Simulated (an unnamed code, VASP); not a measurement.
# Two plane-wave programs on SnO3

```
Sn O
1.0
     3.42546   -0.00053   -0.01246
     0.19201    4.09317    0.13232
     0.11562    1.46281    8.15510
Sn O
2 6
Direct
  0.25057 0.30917 0.35985
  0.74957 0.69103 0.64014
  0.83463 0.54686 0.19966
  0.66608 0.20722 0.19909
  0.74996 0.23479 0.53584
  0.16520 0.45304 0.80038
  0.33380 0.79268 0.80088
  0.25019 0.76522 0.46417
```

Change from the starting cell: cell x1, atoms moved at random (sigma 0.05 Å) and cell strained at random (1.5 %), then relaxed without symmetry.

Alike in both runs: functional PBE; k mesh 4 × 4 × 2; occupations gaussian, width 0.1 eV; no spin polarisation.

The unnamed code relaxed the structure, and its values are those at the end. VASP's run is a single point on that final structure, the one shown.

|  | VASP | unnamed code |
| --- | --- | --- |
| version | VASP 6.6.1 | unnamed code |
| potentials or method | VASP PAW PBE potentials, release 64 (Sn_d, O) | scalar-relativistic, plane waves, PAW |
| plane-wave cutoff (eV) | 520 | 420 |
| valence electrons in the cell | 64 | 64 |

```csv
,VASP,unnamed code,unnamed code less VASP
gap on the k mesh at the Fermi level (eV),0.65,0.68,+0.036
least direct gap on the mesh (eV),0.65,0.68,+0.036
pressure (GPa),0.6,0.0,-0.57
rms of the force components (eV/Å),0.071,0.004,-0.0676
```

The k mesh is coarse, so the values compare programs but aren't converged.

Run times:

|  | unnamed code | VASP |
| --- | --- | --- |
| wall time | 37 s | not given |
| run on | 1 thread | 1 core |
| processor | Intel Xeon 6975P-C (Granite Rapids) | Intel Xeon 6975P-C (Granite Rapids) |
| launch command | `dft run input.yaml --threads 1 --pin off --max-ram 2560MiB --backend cpu --events-out ev --progress --plain --runs-dir out` | `mpirun -np 1 vasp_std > vasp.out` |

Each time is that of a single run on a shared host, so it is rough. The unnamed code's time covers its whole relaxation, of 9 steps. The unnamed code was a development build. These times show the scale of the cost.
